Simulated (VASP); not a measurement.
Write the native input for VASP 6.6.1 that does the following.

* Task: single point
* Functional: PBE
* Potentials or basis: VASP PAW PBE potentials, release 64 (Ba_sv, Ti_sv, O)
* Cutoff: 520 eV
* k mesh: 5 × 5 × 1, shifted
* Occupations: fermi-dirac, width 0.1 eV
* Spin: no spin polarisation
* Dipole correction: no
* Further INCAR settings: ALGO = Normal; EDIFF = 1e-06; NBANDS = 28; NELMDL = -8

The structure of BaTiO3 lies in POSCAR:

```
BaTiO3
1.0
    3.9944840000      0.0000000000      0.0000000000
    0.1491540000      4.0723280000      0.0000000000
    0.0000000000      0.0000000000     12.8574450000
Ba Ti O
1 1 3
Direct
    0.9989140000      0.9766070000      0.0801620000
    0.5071250000      0.4783980000      0.2188300000
    0.9803650000      0.4840130000      0.2220110000
    0.5185660000      0.4844820000      0.0737420000
    0.5084220000      0.9857030000      0.2265120000
```

These files were run (other wordings do the same):

INCAR

```
PREC = Accurate
ENCUT = 520
EDIFF = 1E-6
ISMEAR = -1
SIGMA = 0.1
LREAL = False
LASPH = True
NELM = 120
ALGO = Normal
ISIF = 2
LWAVE = False
LCHARG = True
GGA = PE
LELF = True
LVHAR = True
NBANDS = 28
GGA_COMPAT = False
NELMDL = -8
```

KPOINTS

```
Automatic mesh
0
Gamma
  5 5 1
  0 0.5 0
```

Potentials or basis: VASP PAW PBE potentials, release 64 (Ba_sv, Ti_sv, O).

Command:

```sh
$ cat potpaw_PBE.64/Ba_sv/POTCAR potpaw_PBE.64/Ti_sv/POTCAR potpaw_PBE.64/O/POTCAR > POTCAR
$ mpirun -np 1 vasp_std > vasp.out
```

Results of the run:

```json
{
  "Largest force": "1.529 eV/Å",
  "Band gap on the k mesh": "2.00 eV (least direct gap 2.52 eV)"
}
```

Caveat: there is no dipole correction, which matters where the two faces differ; spin-orbit coupling is left out, which moves the levels of the heavy elements.

It took 4.4 min on 1 thread of Intel Xeon 8481C, with other jobs on the host, peak memory 0.32 GiB.
